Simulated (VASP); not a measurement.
# CuI (F-43m) in VASP: a series of runs

The runs below take CuI through elastic constants, with PBEsol.

All numbers are computed with VASP 6.6.1; they aren't measurements. Logs are shortened: lines on timing, memory, paths and dates and some standing lists are left out, and cuts for length are marked.

### 1 The cell of the first run

Symmetry: F-43m, No. 216, cubic system. The conventional cell has a = 5.581 Å, b = 5.581 Å, c = 5.581 Å, α = 90.00°, β = 90.00°, γ = 90.00°. Cu (site symmetry -43m) has 4 I at 2.42 Å within 3.2 Å. Within 3.2 Å of I (site symmetry -43m) lie 4 Cu at 2.42 Å.

### 2 Elastic constants, PBEsol

INCAR reads:

```
ALGO     = Normal         # electronic algorithm
EDIFF    = 1E-8           # SCF threshold, eV
ENCUT    = 600            # plane-wave cutoff, eV
GGA      = PS             # functional
IBRION   = 6              # ionic algorithm
ISIF     = 3              # what is computed and relaxed
ISMEAR   = 0              # smearing method
LASPH    = True           # aspherical terms in the spheres
LCHARG   = True           # write CHGCAR
LREAL    = False          # projectors in reciprocal space
LWAVE    = False          # write WAVECAR
NELM     = 80             # most SCF steps
NFREE    = 2            
NSW      = 1              # ionic steps
POTIM    = 0.015          # step
PREC     = Accurate       # precision mode
SIGMA    = 0.01           # smearing width, eV
```

KPOINTS reads:

```
k-points
0
Gamma
  6 6 6
```

POSCAR reads:

```
CuI
1.0
    0.0000000000      2.7905733616      2.7905733616
    2.7905733616      0.0000000000      2.7905733616
    2.7905733616      2.7905733616      0.0000000000
Cu I
1 1
Direct
    0.7500000000      0.7500000000      0.7500000000
    0.0000000000      0.0000000000      0.0000000000
```

Potentials or basis: VASP PAW PBE potentials, release 64 (Cu, I).

On the command line:

```console
$ cat potpaw_PBE.64/Cu/POTCAR potpaw_PBE.64/I/POTCAR > POTCAR
$ mpirun -np 1 vasp_std > vasp.out
```

OUTCAR:

```text
EDIFF = 1E-8
   ENCUT = 600
   GGA = PS
   IBRION = 6
   ISIF = 3
   ISMEAR = 0
   LASPH = True
   LREAL = False
   NELM = 80
   NFREE = 2
   NSW = 1
   POTIM = 0.015
   PREC = Accurate

 ion  position               nearest neighbor table
   1  0.750  0.750  0.750-   2 2.42   2 2.42   2 2.42   2 2.42
   2  0.000  0.000  0.000-   1 2.42   1 2.42   1 2.42   1 2.42

  LATTYP: Found a face centered cubic cell.
 ALAT       =     5.5811467232

  Lattice vectors:

 A1 = (   0.0000000000,   2.7905733616,   2.7905733616)
 A2 = (   2.7905733616,   0.0000000000,   2.7905733616)
 A3 = (   2.7905733616,   2.7905733616,   0.0000000000)

Analysis of symmetry for initial positions (statically):
=====================================================================
 Subroutine PRICEL returns:
 Original cell was already a primitive cell.

 Routine SETGRP: Setting up the symmetry group for a
 face centered cubic supercell.

 Subroutine GETGRP returns: Found 24 space group operations
 (whereof 24 operations were pure point group operations)
 out of a pool of 48 trial point group operations.

The static configuration has the point symmetry T_d .

Analysis of symmetry for dynamics (positions and initial velocities):
=====================================================================
 Subroutine PRICEL returns:
 Original cell was already a primitive cell.

 Routine SETGRP: Setting up the symmetry group for a
 face centered cubic supercell.

 Subroutine GETGRP returns: Found 24 space group operations
 (whereof 24 operations were pure point group operations)
 out of a pool of 48 trial point group operations.

The dynamic configuration has the point symmetry T_d .

 Subroutine INISYM returns: Found 24 space group operations
 (whereof 24 operations are pure point group operations),
 and found     1 'primitive' translations

----------------------------------------------------------------------------------------

                                     Primitive cell

  volume of cell :      43.4621

  direct lattice vectors                    reciprocal lattice vectors
     0.000000000  2.790573362  2.790573362    -0.179174648  0.179174648  0.179174648
     2.790573362  0.000000000  2.790573362     0.179174648 -0.179174648  0.179174648
     2.790573362  2.790573362  0.000000000     0.179174648  0.179174648 -0.179174648

  length of vectors
     3.946466695  3.946466695  3.946466695     0.310339594  0.310339594  0.310339594

  position of ions in fractional coordinates (direct lattice)
     0.750000000  0.750000000  0.750000000
     0.000000000  0.000000000  0.000000000

  ion indices of the primitive-cell ions
   primitive index   ion index
                 1           1
                 2           2

----------------------------------------------------------------------------------------

 KPOINTS: k-points

Automatic generation of k-mesh.
 Grid dimensions read from file:
 generate k-points for:    6    6    6

 Generating k-lattice:

  Cartesian coordinates                     Fractional coordinates (reciprocal lattice)
    -0.029862441  0.029862441  0.029862441     0.166666667  0.000000000  0.000000000
     0.029862441 -0.029862441  0.029862441     0.000000000  0.166666667  0.000000000
     0.029862441  0.029862441 -0.029862441     0.000000000  0.000000000  0.166666667

  Length of vectors
     0.051723266  0.051723266  0.051723266

  Shift w.r.t. Gamma in fractional coordinates (k-lattice)
     0.000000000  0.000000000  0.000000000

 Subroutine IBZKPT returns following result:
 ===========================================

 Found     16 irreducible k-points:

 Following reciprocal coordinates:
            Coordinates               Weight
  0.000000  0.000000  0.000000      1.000000
  0.166667  0.000000  0.000000      8.000000
[... 58 lines left out ...]
   LHFCALC =     F    Hartree Fock is set to
   AEXX    =    0.0000 exact exchange contribution
   IVDW    =     0    specifies the selected vdW correction
   LEPSILON=     F    determine dielectric tensor
   LRPA    =     F    only Hartree local field effects (RPA)
 finite differences with symmetry
 non-spin polarized calculation
 Gauss-broadening in eV      SIGMA  =   0.01
  energy-cutoff  :      600.00
  volume of cell :       43.46
 maximum number of plane-waves:      1464
   NGX = 15   NGY = 15   NGZ = 15

--------------------------------------- Ionic step        1  -------------------------------------------

 number of electron      17.9999987 magnetization

 Free energy of the ion-electron system (eV)
  ---------------------------------------------------
  ext. energy  EPLUGINS =         0.00000000
  ---------------------------------------------------
  free energy    TOTEN  =        -5.96284008 eV

  energy without entropy =       -5.96284008  energy(sigma->0) =       -5.96284008

------------------------ aborting loop because EDIFF is reached ----------------------------------------

  FORCE on cell =-STRESS in cart. coord.  units (eV):
  Direction    XX          YY          ZZ          XY          YZ          ZX
  --------------------------------------------------------------------------------------
  -------------------------------------------------------------------------------------
  Total        4.1124659      4.1124659      4.1124659      0.0000000      0.0000000      0.0000000
  in kB      151.6011738    151.6011738    151.6011738      0.0000000      0.0000000      0.0000000
  external PRESSURE =     151.6011738 kB  Pullay stress =       0.0000000 kB
[... 89 lines left out ...]
  FREE ENERGIE OF THE ION-ELECTRON SYSTEM (eV)
  ---------------------------------------------------
  free  energy   TOTEN  =        -5.8973410517 eV

  energy  without entropy=       -5.8973410517  energy(sigma->0) =       -5.89734105

[... ionic steps 4 to 14 ...]

--------------------------------------- Ionic step       15  -------------------------------------------

 number of electron      17.9999995 magnetization

------------------------ aborting loop because EDIFF is reached ----------------------------------------
[... 67 lines left out ...]
--------------------------------------- Ionic step       17  -------------------------------------------

 number of electron      17.9999987 magnetization

 Free energy of the ion-electron system (eV)
  ---------------------------------------------------
  ext. energy  EPLUGINS =         0.00000000
  ---------------------------------------------------
  free energy    TOTEN  =        -5.96197540 eV

  energy without entropy =       -5.96197540  energy(sigma->0) =       -5.96197540

 E-fermi :   7.4809     XC(G=0): -10.3209

 val. band max:        7.3901731030   @ k =   0.0000   0.0000   0.0000
 cond. band min:       9.1946914095   @ k =   0.0000   0.0000   0.0000
 fundamental gap:      1.8045183065
 Fermi energy:         7.4809447198

 k-point     1 :       0.0000    0.0000    0.0000
  band No.  band energies     occupation
      1      -8.2493      2.00000
      2       2.3275      2.00000
      3       2.3522      2.00000
      4       2.3776      2.00000
      5       4.2076      2.00000
      6       4.2081      2.00000
      7       7.3764      2.00000
      8       7.3838      2.00000
      9       7.3902      2.00000
     10       9.1947      0.00000
     11      11.8594      0.00000
     12      11.8641      0.00000
     13      11.8698      0.00000
[... 354 lines left out ...]
  band No.  band energies     occupation
      1      -7.1575      2.00000
      2       0.3022      2.00000
      3       2.0748      2.00000
      4       2.4224      2.00000
      5       4.1618      2.00000
      6       4.2505      2.00000
      7       4.3677      2.00000
      8       5.5261      2.00000
      9       5.7672      2.00000
     10      10.5145      0.00000
     11      12.0820      0.00000
     12      13.5546      0.00000
     13      14.6595      0.00000

 [... further k-points ...]

------------------------ aborting loop because EDIFF is reached ----------------------------------------

  FORCE on cell =-STRESS in cart. coord.  units (eV):
  Direction    XX          YY          ZZ          XY          YZ          ZX
  --------------------------------------------------------------------------------------
  -------------------------------------------------------------------------------------
  Total        4.1145515      4.1180482      4.1180482      0.0000000      0.1895296      0.0000000
  in kB      151.6780579    151.8069573    151.8069573      0.0000000      6.9867852      0.0000000
  external PRESSURE =     151.7639908 kB  Pullay stress =       0.0000000 kB
[... 17 lines left out ...]
  FREE ENERGIE OF THE ION-ELECTRON SYSTEM (eV)
  ---------------------------------------------------
  free  energy   TOTEN  =        -5.9619753989 eV

  energy  without entropy=       -5.9619753989  energy(sigma->0) =       -5.96197540

 INTERNAL STRAIN TENSORS FROM STRAINED CELLS
 ============================================

 INTERNAL STRAIN TENSOR FOR ION    1 for displacements in x,y,z  (eV/Angst):
          X           Y           Z          XY          YZ          ZX
  --------------------------------------------------------------------------------
  x    -0.00000    -0.00000    -0.00000     0.00000    12.62563     0.00000
  y    -0.00000     0.00000    -0.00000     0.00000     0.00000    12.62503
  z    -0.00000    -0.00000     0.00000    12.62504    -0.00000     0.00000

 INTERNAL STRAIN TENSORS FROM DISPLACED ATOMS
 ============================================

 INTERNAL STRAIN TENSOR FOR ION    1 for displacements in x,y,z  (eV/Angst):
          X           Y           Z          XY          YZ          ZX
  --------------------------------------------------------------------------------
  x     0.00000     0.00000     0.00000     0.00000    12.63493     0.00000
  y     0.00000     0.00000     0.00000     0.00000     0.00000    12.63493
  z     0.00000     0.00000     0.00000    12.63493     0.00000     0.00000

 INTERNAL STRAIN TENSOR FOR ION    2 for displacements in x,y,z  (eV/Angst):
          X           Y           Z          XY          YZ          ZX
  --------------------------------------------------------------------------------
  x     0.00000    -0.00000    -0.00000     0.00000   -12.63973     0.00000
  y    -0.00000     0.00000    -0.00000     0.00000     0.00000   -12.63973
  z    -0.00000    -0.00000     0.00000   -12.63973     0.00000     0.00000

 Eigenvectors and eigenvalues of the dynamical matrix
 ----------------------------------------------------

   1 f  =    6.651310 THz    41.791411 2PiTHz  221.863808 cm-1    27.507594 meV
             X         Y         Z           dx          dy          dz
      4.185860  4.185860  4.185860     0.815724    0.000000    0.000000
      0.000000  0.000000  0.000000    -0.578442    0.000000    0.000000
[... 21 lines left out ...]
   6 f/i=    0.006575 THz     0.041309 2PiTHz    0.219303 cm-1     0.027190 meV
             X         Y         Z           dx          dy          dz
      4.185860  4.185860  4.185860     0.477509    0.034902    0.324595
      0.000000  0.000000  0.000000     0.673388    0.049219    0.457746

--------------------------------------------------------------------------------------------------------

 ELASTIC MODULI CONTR FROM IONIC RELAXATION (kBar)
 Direction    XX          YY          ZZ          XY          YZ          ZX
 --------------------------------------------------------------------------------
 XX          -0.0000     -0.0000     -0.0000     -0.0000      0.0000     -0.0000
 YY          -0.0000     -0.0000     -0.0000     -0.0000     -0.0000      0.0000
 ZZ          -0.0000     -0.0000     -0.0000      0.0000     -0.0000     -0.0000
 XY          -0.0000     -0.0000      0.0000   -767.5601      0.0000      0.0000
 YZ           0.0000     -0.0000     -0.0000      0.0000   -767.5601      0.0000
 ZX          -0.0000      0.0000     -0.0000      0.0000      0.0000   -767.5601
 --------------------------------------------------------------------------------

 TOTAL ELASTIC MODULI (kBar)
 Direction    XX          YY          ZZ          XY          YZ          ZX
 --------------------------------------------------------------------------------
 XX        1088.4123   1001.7846   1001.7846     -0.0000      0.0000     -0.0000
 YY        1001.7846   1088.4123   1001.7846     -0.0000     -0.0000      0.0000
 ZZ        1001.7846   1001.7846   1088.4123      0.0000     -0.0000     -0.0000
 XY          -0.0000     -0.0000      0.0000    148.4238      0.0000      0.0000
 YZ           0.0000     -0.0000     -0.0000      0.0000    148.4238     -0.0000
 ZX          -0.0000      0.0000     -0.0000      0.0000     -0.0000    148.4238
 --------------------------------------------------------------------------------
```

Wall time 4.3 min (1 thread of AMD EPYC 9R45 (Zen 5), shared host); peak memory 0.19 GiB.

What came out:

```yaml
Elastic_constants_C11_C12_C44: 124, 115, 15 GPa
Voigt_bulk_modulus: 118 GPa
Highest_phonon_frequency_at_Γ_LO-TO_splitting_left_out: 222 cm⁻¹
```

Phonon frequencies in cm⁻¹ (negative: imaginary):
```csv
q point,frequencies
"(0.000, 0.000, 0.000)",0 0 0 222 222 222
```

Elastic tensor in Voigt notation (GPa, in the Cartesian axes of the cell as first typed):
```
124 115 115   0   0   0
115 124 115   0   0   0
115 115 124   0   0   0
  0   0   0  15   0   0
  0   0   0   0  15   0
  0   0   0   0   0  15
```

Clamped-ion elastic tensor (GPa):
```
124 115 115   0   0   0
115 124 115   0   0   0
115 115 124   0   0   0
  0   0   0  92   0   0
  0   0   0   0  92   0
  0   0   0   0   0  92
```

Note on the elastic constants: the cell is under a pressure of 15.2 GPa, the mean of the first three numbers on OUTCAR's first "in kB" line. By convention, VASP's IBRION = 6 tables give the curvature of the energy in logarithmic strain, while the moduli and stability follow from the slopes of stress against strain. In a stressed cell the two differ by the pressure in the nine constants of the upper-left block (C11, C12, …, C33). So 15.2 GPa was added to those nine, and the others, such as C44, are unchanged. That makes C11 124 GPa in place of 109, and the Voigt bulk modulus 118 GPa in place of 103. The table in the OUTCAR excerpt is as VASP printed it.

Caveat: the cell is under stress, which shifts elastic constants; the PAW data sets were made with another functional, which shifts forces and pressure a little; spin-orbit coupling is left out, which moves the levels of the heavy elements.

### 3 Elastic constants, PBEsol

This run uses another cell than the first one, of 22.77 Å³/atom.

INCAR reads:

```
PREC = Accurate
ENCUT = 600
EDIFF = 1E-8
ISMEAR = 0
SIGMA = 0.01
LREAL = F
LASPH = T
NELM = 60
ALGO = Normal
ISIF = 3
LWAVE = F
LCHARG = T
GGA = PS
NBANDS = 16
IBRION = 6
NFREE = 2
POTIM = 0.015
NSW = 1
```

KPOINTS reads:

```
regular mesh
0
Gamma
  6 6 6
```

POSCAR reads:

```
CuI
1.0
    0.0000000000      2.8342262222      2.8342262222
    2.8342262222      0.0000000000      2.8342262222
    2.8342262222      2.8342262222      0.0000000000
Cu I
1 1
Direct
    0.7500000000      0.7500000000      0.7500000000
    0.0000000000      0.0000000000      0.0000000000
```

Potentials or basis: VASP PAW PBE potentials, release 64 (Cu, I).

On the command line:

```console
$ cat potpaw_PBE.64/Cu/POTCAR potpaw_PBE.64/I/POTCAR > POTCAR
$ mpirun -np 1 vasp_std > vasp.out
```

It took 5.1 min on 1 thread of AMD EPYC 9R45 (Zen 5), shared host; peak memory 0.23 GiB.

The run converged. Its results:

| Property | Result |
| --- | --- |
| Elastic constants C11, C12, C44 | 105, 93, 19 GPa |
| Voigt bulk modulus | 97 GPa |
| Highest phonon frequency at Γ, LO-TO splitting left out | 202 cm⁻¹ |

Phonon frequencies in cm⁻¹ (negative: imaginary):
```
              q point        frequencies
(0.000, 0.000, 0.000)  0 0 0 202 202 202
```

Elastic tensor in Voigt notation (GPa, in the Cartesian axes of the cell as first typed):
```
105  93  93   0   0   0
 93 105  93   0   0   0
 93  93 105   0   0   0
  0   0   0  19   0   0
  0   0   0   0  19   0
  0   0   0   0   0  19
```

Clamped-ion elastic tensor (GPa):
```
105  93  93   0   0   0
 93 105  93   0   0   0
 93  93 105   0   0   0
  0   0   0  77   0   0
  0   0   0   0  77   0
  0   0   0   0   0  77
```

Note on the elastic constants: here the cell is under a pressure of 10.2 GPa, so 10.2 GPa was added to the nine constants of the upper-left block (C11, C12, …, C33). That makes C11 105 GPa in place of 95, and the Voigt bulk modulus 97 GPa in place of 87.

Caveat: the cell is under stress, which shifts elastic constants; the PAW data sets were made with another functional, which shifts forces and pressure a little; spin-orbit coupling is left out, which moves the levels of the heavy elements.
